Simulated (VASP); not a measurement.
TiO2: single point with PBE

TiO2:

```
Ti O
1.0
     4.59220    0.00000    0.00000
     0.00000    4.59220    0.00000
     0.00000    0.00000    2.95740
Ti O
2 4
Cartesian
  0.0000 0.0000 0.0000
  2.2961 2.2961 1.4787
  1.4004 1.4004 0.0000
  0.8957 3.6965 1.4787
  3.1918 3.1918 0.0000
  3.6965 0.8957 1.4787
```

```
Program             : VASP 6.6.1
Task                : single point
Functional          : PBE
Potentials or basis : VASP PAW PBE potentials, release 64 (Ti_sv, O)
Cutoff              : 600 eV
k mesh              : 2 × 2 × 3
Occupations         : gaussian, width 0.01 eV
Spin                : no spin polarisation
```

```
Pressure               : 6.1 GPa
Largest force          : 0.104 eV/Å
Band gap on the k mesh : 1.83 eV
```

Forces on the atoms (eV/Å):
```
Ti   0.000  0.000  0.000
Ti   0.000  0.000  0.000
O   -0.074 -0.074  0.000
O    0.074 -0.074  0.000
O    0.074  0.074  0.000
O   -0.074  0.074  0.000
```

Stress tensor (GPa, compression positive):
```
5.96 0.00 0.00
0.00 5.96 0.00
0.00 0.00 6.25
```

Levels at points of the mesh, in eV from the valence-band top:
| k point | band 21 | band 22 | band 23 | band 24 | band 25 | band 26 | band 27 | band 28 |
| --- | --- | --- | --- | --- | --- | --- | --- | --- |
| (0.00, 0.00, 0.00) | -0.70 | -0.44 | -0.44 | 0.00 | 1.83 | 2.15 | 2.37 | 2.46 |
| (0.50, 0.00, 0.00) | -1.64 | -1.64 | -0.75 | -0.75 | 2.52 | 2.52 | 2.98 | 2.98 |
| (0.50, 0.50, 0.00) | -1.30 | -1.30 | -1.05 | -1.05 | 1.88 | 1.88 | 2.48 | 2.48 |

Wall time 19 s on 1 thread of Intel Xeon 8481C (shared host), peak memory 0.19 GiB.

Caveat: the k points lie up to 0.71 Å⁻¹ apart. A k mesh can miss the band edges.
